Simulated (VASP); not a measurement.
Runs of VASP 6.6.1 on KCaCl3. The structure is that of space group Pm-3m (No. 221), or close to it. The cells are those of the table. 

```csv
cell,gap on the mesh (eV),pressure (GPa)
"a = 5.178, b = 5.178, c = 4.962 Å, 5 atoms",4.67,2.3
"a = 5.825 Å, 5 atoms",(a),-4.9
"a = 4.962 Å, 5 atoms",4.88,6.4
"a = 4.962, b = 4.962, c = 5.178 Å, 5 atoms",(b),4.3
```

Alike in all rows: task single point; level LDA; potentials or basis VASP PAW LDA potentials, release 64 (K_sv, Ca_sv, Cl); no spin polarisation; k mesh 4 × 4 × 4; cutoff (eV) 520; smearing gaussian 0.05 eV.

Problem. Fill in the values left out.

Solution. (a) 3.89; (b) 4.71.

Caveats: the cell stands under pressure (at least some runs); the cell stands under tension (at least some runs).

A k mesh can miss the band edges.

Timing: 4 timed runs behind this (LDA single point; inputs of 5 atoms) took 32 to 54 s of wall time each, on one MPI rank of Intel Xeon 8481C. Launch command: `mpirun -np 1 vasp_std > vasp.out`. The hosts were shared with other jobs.
